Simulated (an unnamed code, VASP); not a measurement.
## Cd4Se3S in VASP and in the unnamed code

```
CELL_PARAMETERS angstrom
-3.06429 3.06429 6.12526
3.06429 -3.06429 6.12526
3.06429 3.06429 -6.12526
ATOMIC_POSITIONS crystal
Cd 0.12061 0.12061 0.48522
Cd 0.87939 0.36461 0.00000
Cd 0.63539 0.63539 0.51478
Cd 0.36461 0.87939 0.00000
Se 0.50000 0.50000 0.00000
Se 0.25000 0.75000 0.50000
Se 0.75000 0.25000 0.50000
S 0.00000 0.00000 0.00000
```

Alike in both runs: functional PBE; k mesh 8 × 8 × 8; occupations gaussian, width 0.02 eV; no spin polarisation.

The unnamed code relaxed the structure, and its values are those at the end. VASP's run is a single point on that final structure, the one shown.

|  | VASP | unnamed code |
| --- | --- | --- |
| version | VASP 6.6.1 | unnamed code |
| potentials or method | VASP PAW PBE potentials, release 64 (Cd, Se, S) | scalar-relativistic, plane waves, PAW |
| plane-wave cutoff (eV) | 520 | 420 |
| valence electrons in the cell | 72 | 134 |

VASP gave:

* gap on the k mesh at the Fermi level (eV): 0.61
* least direct gap on the mesh (eV): 0.61
* pressure (GPa): 0.3

Question: Which values does the unnamed code return?

Answer: gap on the k mesh at the Fermi level (eV): 0.61; least direct gap on the mesh (eV): 0.61; pressure (GPa): 0.0.

With one functional, cell and mesh, what is left measures potentials, basis and numerics. VASP's potentials hold 72 valence electrons a cell and the unnamed code's 134, so a difference there can come from the potentials and not from the codes.

Run times:

|  | VASP | unnamed code |
| --- | --- | --- |
| wall time | not given | 8.4 min |
| run on | 1 core | 1 thread |
| processor | Intel Xeon 6975P-C (Granite Rapids) | AMD EPYC 7R43 (Zen 3) |
| launch command | `mpirun -np 1 vasp_std > vasp.out` | `dft run input.yaml --threads 1 --pin off --max-ram 2560MiB --backend cpu --events-out ev --progress --plain --runs-dir out` |

Each run was timed once on a shared host, so it is rough. The unnamed code's time covers its whole relaxation, of 4 steps. The unnamed code was a development build.
